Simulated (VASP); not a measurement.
BaTiO3:

```
Ba Ti O
1.0
     3.99038    0.00000    0.00000
     0.00000    3.99038    0.00000
     0.00000    0.00000    4.10266
Ba Ti O
1 1 3
Direct
  0.50000 0.50000 0.58254
  0.00000 0.00000 0.10004
  0.00000 0.50000 0.06422
  0.50000 0.00000 0.06422
  0.00000 0.00000 0.54897
```

| Quantity | Value |
| --- | --- |
| Program | VASP 6.6.1 |
| Task | relaxation of cell and atoms |
| Functional | r2SCAN |
| Potentials or basis | VASP PAW PBE potentials, release 64 (Ba_sv, Ti_sv, O) |
| Cutoff | 600 eV |
| k mesh | 6 × 6 × 6 |
| Occupations | gaussian, width 0.02 eV |
| Spin | no spin polarisation |
| Hubbard terms | Ti d U = 4.0 eV |

At the start: pressure 3.3 GPa; volume 13.07 Å³/atom.

Problem. How do energy, volume and symmetry change on relaxing?

Solution. Over 26 steps the energy falls by 12.6 meV/atom and the volume is 13.10 Å³/atom (+0.2 %); space group P4mm (No. 99, to 0.1 Å) before, Pm-3m (No. 221, to 0.1 Å).

The path:
```
step  energy change (eV)  largest force (eV/Å)  pressure (GPa)  volume (Å³)
   1              0.0000                0.8632            3.30        65.33
   2             -0.0050                0.1902           -4.80        67.91
   3             -0.0291                0.2614           -1.08        66.61
   4             -0.0398                0.1842           -0.36        66.12
   5             -0.0500                0.2086            2.15        64.84
   6             -0.0537                0.2110            1.80        64.91
   7             -0.0567                0.2115            1.05        65.12
   8             -0.0572                0.2124            1.22        65.06
   9             -0.0596                0.1832            0.51        65.32
  10             -0.0606                0.1425           -0.50        65.70
  11             -0.0607                0.1482           -0.36        65.64
  12             -0.0613                0.1226           -0.25        65.60
  13             -0.0623                0.0517            0.06        65.49
  14             -0.0624                0.0432            0.15        65.45
  15             -0.0626                0.0381           -0.01        65.51
  16             -0.0627                0.0420           -0.21        65.58
  17             -0.0628                0.0424           -0.10        65.54
  18             -0.0629                0.0422            0.04        65.48
  19             -0.0629                0.0422            0.09        65.46
  20             -0.0631                0.0302            0.04        65.48
  21             -0.0632                0.0115           -0.05        65.51
  22             -0.0632                0.0105           -0.07        65.51
  23             -0.0632                0.0044            0.06        65.46
  24             -0.0632                0.0057            0.04        65.47
  25             -0.0632                0.0060            0.03        65.48
  26             -0.0632                0.0022            0.00        65.49
```

Final structure:
```
Ba Ti O
1.0
     4.03078    0.00000    0.00000
     0.00000    4.03078    0.00000
     0.00000    0.00000    4.03088
Ba Ti O
1 1 3
Direct
  0.50000 0.50000 0.57189
  0.00000 0.00000 0.07225
  0.00000 0.50000 0.07193
  0.50000 0.00000 0.07193
  0.00000 0.00000 0.57200
```

Caveat: the PAW data sets were made with another functional, which shifts forces and pressure a little.

Time and hardware: the r2SCAN+U cell relaxation behind this (5 atoms in its input) took 88 min of wall time on one MPI rank of virtual AMD Turin. Launch command: `mpirun -np 1 vasp_std > vasp.out`. The host was shared, so the time is rough.
